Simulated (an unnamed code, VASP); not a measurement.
## BiTe in VASP and in the unnamed code

```
Bi Te
1.0
     2.46417    1.39875    3.34758
    -2.38124    1.39875    3.28701
     0.04147   -2.79750    3.31729
Bi Te
1 1
Cartesian
  0.0622 0.0000 4.9759
  0.0000 0.0000 0.0000
```

Change from the starting cell: strain +0.0250 x Voigt [0, 0, 0, 0, 1, 0], atoms carried along.

Alike in both runs: task single point; functional PBEsol; k mesh 12 × 12 × 12; occupations gaussian, width 0.15 eV; no spin polarisation.

```csv
,VASP,unnamed code
version,VASP 6.6.1,unnamed code
potentials or method,"VASP PAW PBE potentials, release 64 (Bi_d, Te)","scalar-relativistic, plane waves, PAW"
plane-wave cutoff (eV),520,420
valence electrons in the cell,21,31
```

```tsv
	VASP	unnamed code	unnamed code less VASP
gap on the k mesh at the Fermi level (eV)	none	none	-
pressure (GPa)	-2.5	-2.5	+0.03
traceless stress, the component that is largest in VASP (GPa)	-0.63	-0.62	+0.001
```

VASP's potentials were made for PBE, not for PBEsol. A gap of «none» marks a metal or a gap that the smearing closes. The functional is the same, so the differences come from potentials, cutoffs and numerics. VASP's potentials hold 21 valence electrons a cell and the unnamed code's 31, so a difference there can come from the potentials and not from the codes.

Spin-orbit coupling is off throughout.

Time and hardware:

- unnamed code: 42 s of wall time on 1 thread of an Intel Xeon Platinum 8488C (Sapphire Rapids), started by `dft run input.yaml --threads 1 --pin off --max-ram 2560MiB --backend cpu --events-out ev --progress --plain --runs-dir out`.

Each time is that of a single run on a shared host, so it is rough. A run may also have computed things that aren't shown. The unnamed code was a development build. These times show the scale of the cost.
